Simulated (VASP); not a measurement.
Set up this calculation in VASP 6.6.1, as the native input.

* Task: relaxation of cell and atoms
* Functional: PBE
* Potentials or basis: VASP PAW PBE potentials, release 64 (H, Mo_sv)
* Cutoff: 500 eV
* k mesh: 5 × 5 × 3
* Occupations: gaussian, width 0.15 eV
* Spin: no spin polarisation
* Dipole correction: no
* Further INCAR settings: ALGO = Normal; EDIFF = 1e-07; IBRION = 2; EDIFFG = -0.08; NSW = 36; ISIF = 3

The structure of MoH3 lies in POSCAR:

```
MoH3
1.0
    3.5577068200      0.0000000000      0.0000000000
   -1.7788534100      3.0810644800      0.0000000000
    0.0000000000      0.0000000000      4.2706229700
H Mo
3 1
Direct
    0.5000000000      0.0000000000      0.5000000000
    0.0000000000      0.5000000000      0.5000000000
    0.5000000000      0.5000000000      0.5000000000
    0.0000000000      0.0000000000      0.0000000000
```

The cell was generated, and may not be a known phase.

The input as run:

INCAR

```
PREC = Accurate ; ENCUT = 500
EDIFF = 1E-7 ; ISMEAR = 0
SIGMA = 0.15 ; LREAL = False
LASPH = True ; NELM = 120
ALGO = Normal ; ISIF = 3
LWAVE = False ; LCHARG = False
GGA = PE ; IBRION = 2
NSW = 36 ; EDIFFG = -0.08
GGA_COMPAT = False ; NELMIN = 4
```

KPOINTS

```
Automatic mesh
0
Gamma
  5 5 3
```

Potentials or basis: VASP PAW PBE potentials, release 64 (H, Mo_sv).

Run with:

```bash
$ cat potpaw_PBE.64/H/POTCAR potpaw_PBE.64/Mo_sv/POTCAR > POTCAR
$ mpirun -np 1 vasp_std > vasp.out
```

Results of the run:

The relaxed volume is 5.82 Å³/atom, the relaxed cell is a = 3.034 Å, b = 3.034 Å, c = 2.922 Å, α = 90.00°, β = 90.00°, γ = 120.00° and the space group after relaxing (to 0.1 Å) is P6/mmm (No. 191). The pressure after relaxing is -0.1 GPa and the band gap on the k mesh is zero (an odd number of electrons rules out a gap without spin polarisation).

Caveat: the k points lie up to 0.72 Å⁻¹ apart in the final cell, too coarse for converged energies and pressures of a metal; the volume moved by over 15 % at a fixed basis, so the end points are rough; an odd number of electrons without spin polarisation forces a metal; a magnetic or distorted state may lie lower.

It took 76 s on 1 thread of Intel Xeon 8481C, with other jobs on the host, peak memory 0.2 GiB.
